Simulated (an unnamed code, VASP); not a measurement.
NaFeN: VASP beside the unnamed code

```
Na Fe N
1.0
     2.85162    0.00000    0.00000
    -1.42581    2.46958    0.00000
     0.00000    0.00000    9.33271
Na Fe N
2 2 2
Direct
  0.66667 0.33333 0.76253
  0.33333 0.66667 0.26253
  0.00000 0.00000 0.51358
  0.00000 0.00000 0.01358
  0.33333 0.66667 0.56853
  0.66667 0.33333 0.06853
```

Change from the starting cell: hydrostatic strain -4.1%.

Alike in both runs: task single point; functional r2SCAN; k mesh 12 × 12 × 4; no spin polarisation.

|  | VASP | unnamed code |
| --- | --- | --- |
| version | VASP 6.6.1 | unnamed code |
| potentials or method | VASP PAW PBE potentials, release 64 (Na_pv, Fe, N) | plane waves, PAW |
| plane-wave cutoff (eV) | 520 | 500 |
| occupations | gaussian, width 0.01 eV | fixed |
| valence electrons in the cell | 40 | 60 |

|  | VASP | unnamed code | unnamed code less VASP |
| --- | --- | --- | --- |
| gap on the k mesh at the Fermi level (eV) | 0.48 | 0.48 | +0.006 |
| pressure (GPa) | 21.2 | 18.9 | -2.30 |
| traceless stress, the component that is largest in VASP (GPa) | -9.97 | -7.86 | +2.112 |
| rms of the force components (eV/Å) | 0.127 | 0.000 | -0.1270 |

VASP's potentials were made for PBE, not for r2SCAN. Atom by atom the forces differ by 0.127 eV/Å (rms over components). VASP's potentials hold 40 valence electrons a cell and the unnamed code's 60, so a difference there can come from the potentials and not from the codes.

How long it took:

|  | VASP | unnamed code |
| --- | --- | --- |
| wall time | not given | 9.8 s |
| run on | 1 core | 4 threads |
| processor | AMD EPYC 9R45 (Zen 5) | Arm Neoverse V1 |
| launch command | `mpirun -np 1 vasp_std > vasp.out` | `dft run input.yaml --threads 4 --pin off --max-ram 4608MiB --backend cpu --events-out ev --progress --plain --runs-dir out` |

Each time is that of a single run on a host shared with other jobs, which can slow it. A run may also have computed things that aren't shown. The unnamed code was a development build.
